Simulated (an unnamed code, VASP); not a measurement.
One calculation of WSe2, two programs

INCAR

```
ALGO = Normal
EDIFF = 1E-7
ENCUT = 520
GGA = PS
ISIF = 2
ISMEAR = 0
LASPH = T
LCHARG = F
LREAL = F
LWAVE = F
NBANDS = 20
NELM = 60
PREC = Accurate
SIGMA = 0.05
```

KPOINTS

```
k-points
0
Gamma
  12 12 2
```

The input POSCAR:

```
WSe2
1.0
    3.2702526784      0.0000000000      0.0000000000
   -1.6351263392      2.7471582394      0.0000000000
    0.0000000000      0.0000000000     16.6612169706
W Se
1 2
Direct
    0.0000000000      0.0000000000      0.0000000000
    0.3333333333      0.6666666667      0.1003992721
    0.3333333333      0.6666666667      0.8996007279
```

Input for the unnamed code:

```yaml
crystal:
  lattice:
    - [3.2702526784, 0.0, 0.0]
    - [-1.6351263392, 2.7471582394, 0.0]
    - [0.0, 0.0, 16.6612169706]
  atoms:
    - { symbol: W, position: [0.0, 0.0, 0.0] }
    - { symbol: Se, position: [0.3333333333, 0.6666666667, 0.1003992721] }
    - { symbol: Se, position: [0.3333333333, 0.6666666667, 0.8996007279] }
basis:
  ecutwfc: 420
kpoints:
  mp_grid: { grid: [12, 12, 2] }
hamiltonian:
  xc: pbesol
scf:
  occupations: { method: gaussian, width: 0.05 }
output:
  forces: true
  stress: true
  eigenvalues: true
```

Change from the starting cell: strain -0.0300 x Voigt [0, 1, 0, 0, 0, 0], atoms carried along.

Alike in both runs: task single point; functional PBEsol; k mesh 12 × 12 × 2; occupations gaussian, width 0.05 eV; no spin polarisation.

|  | VASP | unnamed code |
| --- | --- | --- |
| version | VASP 6.6.1 | unnamed code |
| potentials or method | VASP PAW PBE potentials, release 64 (W_sv, Se) | scalar-relativistic, plane waves, PAW |
| plane-wave cutoff (eV) | 520 | 420 |
| valence electrons in the cell | 26 | 46 |

The unnamed code gave:

- gap on the k mesh at the Fermi level (eV): 1.67
- least direct gap on the mesh (eV): 1.86
- rms of the force components (eV/Å): 0.200

Task: What did VASP give for the same quantities?

Result: gap on the k mesh at the Fermi level (eV): 1.67; least direct gap on the mesh (eV): 1.86; rms of the force components (eV/Å): 0.229.

VASP's potentials were made for PBE, not for PBEsol. Atom by atom the forces differ by 0.032 eV/Å (rms over components). VASP's potentials hold 26 valence electrons a cell and the unnamed code's 46, so a difference there can come from the potentials and not from the codes.

Spin-orbit coupling is off throughout.

Time and hardware:

- unnamed code: 44 s of wall time on 1 thread of an Intel Xeon at 2.5 GHz (Skylake/Cascade Lake), started by `dft run input.yaml --threads 1 --pin off --max-ram 2560MiB --backend cpu --events-out ev --progress --plain --runs-dir out`.

Each time is that of a single run on a host shared with other jobs, which can slow it. A run may also have computed things that aren't shown. The unnamed code was a development build. These times show the scale of the cost.
